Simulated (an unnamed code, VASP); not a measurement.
**TaS2: VASP beside the unnamed code**

INCAR

```
PREC     = Accurate       # precision mode
ENCUT    = 400            # plane-wave cutoff, eV
EDIFF    = 1E-6           # SCF threshold, eV
ISMEAR   = 0              # smearing method
SIGMA    = 0.04           # smearing width, eV
LREAL    = False          # projectors in reciprocal space
LASPH    = True           # aspherical terms in the spheres
NELM     = 120            # most SCF steps
ALGO     = Normal         # electronic algorithm
ISIF     = 2              # what is computed and relaxed
LWAVE    = False          # write WAVECAR
LCHARG   = True           # write CHGCAR
LDIPOL   = True         
IDIPOL   = 3            
DIPOL    = 0.5 0.5 0.347
GGA      = PE             # functional
LELF     = True           # ELF
LVHAR    = True         
LVACPOTAV= True         
NBANDS   = 18             # bands
GGA_COMPAT= False        
NELMDL   = -8
```

The input KPOINTS:

```
regular mesh
0
Gamma
  12 12 1
```

POSCAR

```
TaS2
1.0
    3.3241200665      0.0000000000      0.0000000000
   -1.6620600333      2.8787724228      0.0000000000
    0.0000000000      0.0000000000     26.3200000000
S Ta
2 1
Direct
    0.6666666667      0.3333333333      0.2871731245
    0.6666666667      0.3333333333      0.4063656009
    0.3333333333      0.6666666667      0.3467166663
```

Input for the unnamed code:

```yaml
crystal:
  lattice:
    - [3.3241200665, 0.0, 0.0]
    - [-1.6620600333, 2.8787724228, 0.0]
    - [0.0, 0.0, 26.32]
  atoms:
    - { symbol: S, position: [0.6666666667, 0.3333333333, 0.2871731245] }
    - { symbol: Ta, position: [0.3333333333, 0.6666666667, 0.3467166663] }
    - { symbol: S, position: [0.6666666667, 0.3333333333, 0.4063656009] }
basis:
  ecutwfc: 420
kpoints:
  mp_grid: { grid: [12, 12, 1] }
hamiltonian:
  xc: pbe
  pseudopotentials: { kind: paw, paw: { folder: soft_1 } }
scf:
  occupations: { method: gaussian, width: 0.04 }
  n_extra_bands: 7
  max_iter: 160
output:
  forces: true
  eigenvalues: true
  write_density: true
  write_potential: true
  elf: true
  volumetric_format: npy
efield:
  axis: 3
  dipole_correction: true
```

Alike in both runs: task single point; functional PBE; k mesh 12 × 12 × 1; occupations gaussian, width 0.04 eV; no spin polarisation.

```csv
,VASP,unnamed code
version,VASP 6.6.1,unnamed code
potentials or method,"VASP PAW PBE potentials, release 64 (S, Ta_pv), cutoff 400 eV","scalar-relativistic, plane waves, PAW"
valence electrons in the cell,23,25
```

The unnamed code gave:

```
gap on the k mesh at the Fermi level (eV) : none
rms of the force components (eV/Å)        : 0.013
```

Problem. What did VASP give for the same quantities?

Solution. gap on the k mesh at the Fermi level (eV): none; rms of the force components (eV/Å): 0.014.

A gap of «none» marks a metal or a gap that the smearing closes. VASP's potentials hold 23 valence electrons a cell and the unnamed code's 25, so a difference there can come from the potentials and not from the codes. The unnamed code's warnings: xc potential rough in thin density.

Spin-orbit coupling is off throughout.

Time and hardware:

- unnamed code: 6.5 s of wall time on 2 threads of an Arm Neoverse V1, started by `dft run input.yaml --threads 2 --pin off --max-ram 5120MiB --backend cpu --events-out ev --progress --plain --runs-dir out`.

Each time is that of a single run on a host shared with other jobs, which can slow it. A time includes anything else that the run computed. The unnamed code was a development build. These times show the scale of the cost.
